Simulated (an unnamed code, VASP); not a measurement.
## One calculation of Cu2O, two programs

INCAR

```
PREC = Accurate ; ENCUT = 600
EDIFF = 1E-6 ; ISMEAR = 0
SIGMA = 0.05 ; LREAL = F
LASPH = T ; NELM = 120
ALGO = Normal ; ISIF = 2
LWAVE = F ; LCHARG = F
GGA = PE ; NBANDS = 21
GGA_COMPAT = F
```

KPOINTS

```
Automatic mesh
0
Gamma
  6 6 6
```

File POSCAR:

```
Cu2O
1.0
    0.0000000000      2.5642244985      2.5642244985
    2.5642244985      0.0000000000      2.5642244985
    2.5642244985      2.5642244985      0.0000000000
O Cu
1 2
Direct
    0.0000000000      0.0000000000      0.0000000000
    0.2500000000      0.2500000000      0.2500000000
    0.7500000000      0.7500000000      0.7500000000
```

Input for the unnamed code:

```yaml
crystal:
  lattice:
    - [0.0, 2.5642244985, 2.5642244985]
    - [2.5642244985, 0.0, 2.5642244985]
    - [2.5642244985, 2.5642244985, 0.0]
  atoms:
    - { symbol: O, position: [0.0, 0.0, 0.0] }
    - { symbol: Cu, position: [0.25, 0.25, 0.25] }
    - { symbol: Cu, position: [0.75, 0.75, 0.75] }
basis:
  ecutwfc: 420
kpoints:
  mp_grid: { grid: [6, 6, 6] }
hamiltonian:
  xc: pbe
scf:
  occupations: { method: gaussian, width: 0.05 }
output:
  forces: true
  stress: true
  eigenvalues: true
```

Alike in both runs: task single point; functional PBE; k mesh 6 × 6 × 6; occupations gaussian, width 0.05 eV; no spin polarisation.

|  | VASP | unnamed code |
| --- | --- | --- |
| version | VASP 6.6.1 | unnamed code |
| potentials or method | VASP PAW PBE potentials, release 64 (O, Cu), cutoff 600 eV | scalar-relativistic, plane waves, PAW |
| valence electrons in the cell | 28 | 44 |

```csv
,VASP,unnamed code,unnamed code less VASP
gap on the k mesh at the Fermi level (eV),none,none,-
pressure (GPa),3.3,3.0,-0.34
```

A gap of «none» marks a metal or a gap that the smearing closes. The functional is the same, so the differences come from potentials, cutoffs and numerics. VASP's potentials hold 28 valence electrons a cell and the unnamed code's 44, so a difference there can come from the potentials and not from the codes.

Run times:

- unnamed code: 2.2 s of wall time on 1 thread of an Arm Neoverse N1, started by `dft run input.yaml --threads 1 --pin off --max-ram 1228MiB --backend cpu --events-out ev --progress --plain --runs-dir out`.

Each run was timed once on a shared host, so it is rough. A time includes anything else that the run computed. The unnamed code was a development build. These times show the scale of the cost.
